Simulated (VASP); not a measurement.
# Zn2BF in VASP: notebook, part 2 of 2

VASP 6.6.1. The steps go on from the part before.

## 4. Single point, PBE

This run uses another cell than the first one, of 11.08 Å³/atom.

Input file INCAR:

```
SYSTEM = Zn2BF
PREC     = Accurate       ! precision mode
ENCUT    = 600            ! plane-wave cutoff, eV
EDIFF    = 1E-6           ! SCF threshold, eV
ISMEAR   = 0              ! smearing method
SIGMA    = 0.15           ! smearing width, eV
LREAL    = .False.        ! projectors in reciprocal space
LASPH    = .True.         ! aspherical terms in the spheres
NELM     = 120            ! most SCF steps
ALGO     = Normal         ! electronic algorithm
ISIF     = 2              ! what is computed and relaxed
LWAVE    = .False.        ! write WAVECAR
LCHARG   = .False.        ! write CHGCAR
GGA      = PE             ! functional
NBANDS   = 25             ! bands
GGA_COMPAT= .False.
```

Input file KPOINTS:

```
regular mesh
0
Gamma
  4 4 4
  0 0 0
```

Input file POSCAR:

```
Zn2BF
1.0
    4.2841979199      0.0000000000      0.0000000000
    0.0000000000      4.2841979199      0.0000000000
    0.0000000000      0.0000000000      2.4145976476
Zn B F
2 1 1
Direct
    0.0000000000      0.5000000000      0.5000000000
    0.5000000000      0.0000000000      0.5000000000
    0.5000000000      0.5000000000      0.0000000000
    0.0000000000      0.0000000000      0.0000000000
```

Potentials or basis: VASP PAW PBE potentials, release 64 (Zn, B, F).

Command:

```console
$ cat potpaw_PBE.64/Zn/POTCAR potpaw_PBE.64/B/POTCAR potpaw_PBE.64/F/POTCAR > POTCAR
$ mpirun -np 1 vasp_std > vasp.out
```

OUTCAR:

```text
SYSTEM = Zn2BF
   PREC = Accurate
   ENCUT = 600
   EDIFF = 1E-6
   ISMEAR = 0
   LREAL = .False.
   LASPH = .True.
   NELM = 120
   ISIF = 2
   GGA = PE

 ion  position               nearest neighbor table
   1  0.000  0.500  0.500-   3 2.46   4 2.46   3 2.46   4 2.46   4 2.46   4 2.46   3 2.46   3 2.46
                             2 3.03   2 3.03   2 3.03   2 3.03
   2  0.500  0.000  0.500-   3 2.46   4 2.46   3 2.46   4 2.46   3 2.46   3 2.46   4 2.46   4 2.46
                             1 3.03   1 3.03   1 3.03   1 3.03
   3  0.500  0.500  0.000-   1 2.46   2 2.46   1 2.46   2 2.46   2 2.46   2 2.46   1 2.46   1 2.46

   4  0.000  0.000  0.000-   1 2.46   2 2.46   1 2.46   2 2.46   1 2.46   1 2.46   2 2.46   2 2.46

  LATTYP: Found a simple tetragonal cell.
 ALAT       =     4.2841979199
 C/A-ratio  =     0.5636055319

  Lattice vectors:

 A1 = (   4.2841979199,   0.0000000000,   0.0000000000)
 A2 = (   0.0000000000,   4.2841979199,   0.0000000000)
 A3 = (   0.0000000000,   0.0000000000,   2.4145976476)

Analysis of symmetry for initial positions (statically):
=====================================================================
 Subroutine PRICEL returns:
[... 168 lines left out ...]

 E-fermi :   3.8954     XC(G=0): -11.7578

 val. band max:        3.5752640463   @ k =   0.2500   0.0000   0.0000
 cond. band min:       3.9737307647   @ k =   0.2500   0.0000   0.5000
 fundamental gap:      0.3984667185
 Fermi energy:         3.8954212925

 k-point     1 :       0.0000    0.0000    0.0000
  band No.  band energies     occupation
      1     -20.0654      2.00000
      2      -7.1595      2.00000
      3      -4.5475      2.00000
      4      -4.5201      2.00000
      5      -3.9001      2.00000
      6      -3.3326      2.00000
[... 493 lines left out ...]
     24      14.5644      0.00000
     25      15.7419      0.00000

------------------------ aborting loop because EDIFF is reached ----------------------------------------

  FORCE on cell =-STRESS in cart. coord.  units (eV):
  Direction    XX          YY          ZZ          XY          YZ          ZX
  --------------------------------------------------------------------------------------
  -------------------------------------------------------------------------------------
  Total        0.0652090      0.0652090      0.0992648      0.0000000      0.0000000     -0.0000000
  in kB        2.3574069      2.3574069      3.5885737      0.0000000      0.0000000     -0.0000000
  external PRESSURE =       2.7677958 kB  Pullay stress =       0.0000000 kB

 VOLUME and BASIS-vectors are now :
 -----------------------------------------------------------------------------
  energy-cutoff  :      600.00
  volume of cell :       44.32
      direct lattice vectors                 reciprocal lattice vectors
     4.284197920  0.000000000  0.000000000     0.233415920  0.000000000  0.000000000
     0.000000000  4.284197920  0.000000000     0.000000000  0.233415920  0.000000000
     0.000000000  0.000000000  2.414597648     0.000000000  0.000000000  0.414147674

 POSITION                                       TOTAL-FORCE (eV/Angst)
 -----------------------------------------------------------------------------------
      0.00000      2.14210      1.20730         0.000000      0.000000      0.000000
      2.14210      0.00000      1.20730         0.000000      0.000000      0.000000
      2.14210      2.14210      0.00000         0.000000      0.000000      0.000000
      0.00000      0.00000      0.00000         0.000000      0.000000      0.000000
 -----------------------------------------------------------------------------------
    total drift:                                0.000000      0.000000      0.000000

  FREE ENERGIE OF THE ION-ELECTRON SYSTEM (eV)
  ---------------------------------------------------
  free  energy   TOTEN  =       -11.2935381663 eV

  energy  without entropy=      -11.2887778377  energy(sigma->0) =      -11.29115800
```

OSZICAR:

```text
N       E                     dE             d eps       ncg     rms          rms(c)
DAV:   1     0.221467075452E+03    0.22147E+03   -0.17989E+04   916   0.215E+03
DAV:   2     0.448836026809E+01   -0.21698E+03   -0.20023E+03   956   0.385E+02
DAV:   3    -0.126482646503E+02   -0.17137E+02   -0.16832E+02  1024   0.108E+02
DAV:   4    -0.128892193630E+02   -0.24095E+00   -0.24037E+00   989   0.122E+01
DAV:   5    -0.128898902849E+02   -0.67092E-03   -0.67086E-03  1029   0.709E-01    0.797E+00
DAV:   6    -0.112929353330E+02    0.15970E+01   -0.41702E+00  1445   0.540E+01    0.560E+00
DAV:   7    -0.113162099559E+02   -0.23275E-01   -0.12404E+00   928   0.117E+01    0.289E+00
DAV:   8    -0.113019665782E+02    0.14243E-01   -0.13827E-01  1021   0.313E+00    0.104E+00
DAV:   9    -0.112934071766E+02    0.85594E-02   -0.15131E-02  1141   0.199E+00    0.277E-01
DAV:  10    -0.112935620099E+02   -0.15483E-03   -0.57467E-03  1137   0.898E-01    0.820E-02
DAV:  11    -0.112935401445E+02    0.21865E-04   -0.10969E-03  1133   0.378E-01    0.356E-02
DAV:  12    -0.112935380410E+02    0.21035E-05   -0.13079E-04  1100   0.140E-01    0.951E-03
DAV:  13    -0.112935382484E+02   -0.20738E-06   -0.20293E-05   986   0.593E-02    0.366E-03
DAV:  14    -0.112935381663E+02    0.82064E-07   -0.20374E-06   732   0.158E-02
   1 F= -.11293538E+02 E0= -.11291158E+02  d E =-.476033E-02
```

Run time: 14 s. Hardware: 1 thread of AMD EPYC 9R45 (Zen 5), shared host; peak memory 0.14 GiB.

What came out:

- Free energy: -11.2935 eV
- Pressure: 0.3 GPa
- Band gap on the k mesh: zero (bands 17 and 18 overlap by 4.11 eV)

Stress tensor (GPa, compression positive):
```
0.24 0.00 0.00
0.00 0.24 0.00
0.00 0.00 0.36
```

Levels at points of the mesh, in eV from the Fermi level:
| k point | band 15 | band 16 | band 17 | band 18 | band 19 | band 20 |
| --- | --- | --- | --- | --- | --- | --- |
| (0.00, 0.00, 0.00) | -3.18 | -2.35 | -2.35 | -1.81 | 0.96 | 7.10 |
| (0.50, 0.00, 0.00) | -4.64 | -3.12 | -2.73 | 0.96 | 5.51 | 5.98 |
| (0.50, 0.50, 0.00) | -3.05 | -2.44 | -2.44 | 1.15 | 6.64 | 6.64 |
| (0.00, 0.00, 0.50) | -4.26 | -3.06 | 2.30 | 2.47 | 2.47 | 4.11 |
| (0.50, 0.00, 0.50) | -3.93 | -2.65 | -1.65 | 2.25 | 2.33 | 4.96 |
| (0.50, 0.50, 0.50) | -4.24 | -1.99 | -0.39 | -0.39 | 1.69 | 1.69 |

Caveat: the k points lie up to 0.65 Å⁻¹ apart, too coarse for converged energies and pressures of a metal.

## 5. The runs side by side

```tsv
cell	k mesh	gap on the mesh (eV)	pressure (GPa)
a = 2.516, b = 4.079, c = 4.299 Å, 4 atoms, atomic positions A	5 × 3 × 3	none	-0.2
a = 2.694, b = 2.694, c = 6.302 Å, 4 atoms, atomic positions B	5 × 5 × 2	none	-0.2
a = 4.284, b = 4.284, c = 2.415 Å, 4 atoms, atomic positions C	4 × 4 × 4	none	0.3
```

Alike in all rows: task single point; level PBE; potentials or basis VASP PAW PBE potentials, release 64 (Zn, B, F); no spin polarisation; cutoff (eV) 600; smearing gaussian 0.15 eV.

Caveats: all runs use coarse meshes.

Total energies depend on the potentials used, so only differences within one code and one set of settings carry meaning.

The gap in the log of VASP goes by the Fermi energy; the results here count the filled bands.